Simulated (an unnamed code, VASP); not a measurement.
One calculation of Sr, two programs

File POSCAR:

```
Sr
1.0
    4.3100002207      0.0000000000      0.0000000000
   -2.1550001104      3.7325696814      0.0000000000
    0.0000000000      0.0000000000      7.1205000000
Sr
2
Direct
    0.3333333333      0.6666666667      0.2500000000
    0.6666666667      0.3333333333      0.7500000000
```

The input INCAR.step1:

```
SYSTEM = Sr
ALGO = Normal
EDIFF = 1E-4
ENCUT = 520
GGA = PE
ISMEAR = 0
LASPH = .True.
LCHARG = .False.
LREAL = .False.
LWAVE = .True.
NBANDS = 17
NELM = 100
PREC = Accurate
SIGMA = 0.15
```

Contents of INCAR.step2:

```
SYSTEM = Sr
ALGO = Normal
EDIFF = 1E-6
ENCUT = 520
ISIF = 2
ISMEAR = 0
ISTART = 1
LASPH = .True.
LCHARG = .True.
LELF = .True.
LMIXTAU = .True.
LREAL = .False.
LVHAR = .True.
LWAVE = .False.
METAGGA = R2SCAN
NBANDS = 17
NELM = 100
PREC = Accurate
SIGMA = 0.15
```

KPOINTS

```
k-points
0
Gamma
  12 12 8
  0 0 0
```

Input for the unnamed code:

```yaml
crystal:
  lattice:
    - [4.3100002207, 0.0, 0.0]
    - [-2.1550001104, 3.7325696814, 0.0]
    - [0.0, 0.0, 7.1205]
  atoms:
    - { symbol: Sr, position: [0.3333333333, 0.6666666667, 0.25] }
    - { symbol: Sr, position: [0.6666666667, 0.3333333333, 0.75] }
basis:
  ecutwfc: 500
kpoints:
  mp_grid: { grid: [12, 12, 8] }
hamiltonian:
  xc: r2scan
scf:
  occupations: { method: gaussian, width: 0.15 }
output:
  forces: true
  stress: true
  eigenvalues: true
```

Change from the starting cell: strain +0.0100 x Voigt [0, 0, 1, 0, 0, 0], atoms carried along.

Alike in both runs: task single point; functional r2SCAN; k mesh 12 × 12 × 8; occupations gaussian, width 0.15 eV; no spin polarisation.

|  | VASP | unnamed code |
| --- | --- | --- |
| version | VASP 6.6.1 | unnamed code |
| potentials or method | VASP PAW PBE potentials, release 64 (Sr_sv) | scalar-relativistic, plane waves, PAW |
| plane-wave cutoff (eV) | 520 | 500 |
| valence electrons in the cell | 20 | 20 |

```tsv
	VASP	unnamed code	unnamed code less VASP
gap on the k mesh at the Fermi level (eV)	none	none	-
pressure (GPa)	0.0	0.0	-0.01
```

VASP's potentials were made for PBE, not for r2SCAN. A gap of «none» marks a metal or a gap that the smearing closes.

How long it took:

|  | unnamed code | VASP |
| --- | --- | --- |
| wall time | 23 s | not given |
| run on | 1 thread | 1 core |
| processor | Arm Neoverse V1 | AMD EPYC 9R45 (Zen 5) |
| launch command | `dft run input.yaml --threads 1 --pin off --max-ram 2560MiB --backend cpu --events-out ev --progress --plain --runs-dir out` | `mpirun -np 1 vasp_std > vasp.out` |

Each time is that of a single run on a host shared with other jobs, which can slow it. A time includes anything else that the run computed. The unnamed code was a development build.
